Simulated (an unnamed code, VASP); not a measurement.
## Si3Ge2: VASP beside the unnamed code

```xyz
10
Lattice="-1.9773 9.8323 2.7730 1.9773 -9.8323 2.7730 1.9773 9.8323 -2.7730" Properties=species:S:1:pos:R:3 pbc="T T T"
Si    0.0000    4.9162    3.4873
Si    0.0000    3.0234    2.0517
Si    0.0000    6.8089    2.0517
Si    1.9773    4.9162   -0.7143
Si    1.9773    6.8089    0.7213
Si    1.9773    3.0234    0.7213
Ge    1.9773    8.7912   -0.6618
Ge    1.9773   -1.0411    0.6618
Ge    0.0000   10.8735    2.1112
Ge    0.0000    1.0411    3.4348
```

Alike in both runs: functional PBE; k mesh 5 × 5 × 5; occupations gaussian, width 0.2 eV; no spin polarisation.

The unnamed code relaxed the structure, and its values are those at the end. VASP's run is a single point on that final structure, the one shown.

|  | VASP | unnamed code |
| --- | --- | --- |
| version | VASP 6.6.1 | unnamed code |
| potentials or method | VASP PAW PBE potentials, release 64 (Si, Ge_d) | scalar-relativistic, plane waves, PAW |
| plane-wave cutoff (eV) | 620 | 420 |
| valence electrons in the cell | 80 | 80 |

```csv
,VASP,unnamed code,unnamed code less VASP
gap on the k mesh at the Fermi level (eV),0.43,0.43,-0.002
least direct gap on the mesh (eV),0.50,0.50,-0.002
pressure (GPa),0.3,0.4,+0.07
rms of the force components (eV/Å),0.029,0.028,-0.0007
```

Run times:

|  | VASP | unnamed code |
| --- | --- | --- |
| wall time | not given | 62 s |
| run on | 8 cores (one MPI rank each) | 1 thread |
| processor | Intel Xeon Platinum 8259CL (Skylake/Cascade Lake) | Arm Neoverse V2 |
| launch command | `mpirun -np 8 vasp_std > vasp.out` | `dft run input.yaml --threads 1 --pin off --max-ram 2560MiB --backend cpu --events-out ev --progress --plain --runs-dir out` |

Each run was timed once on a shared host, so it is rough. The unnamed code's time covers its whole relaxation, of 3 steps. The unnamed code was a development build. These times show the scale of the cost.
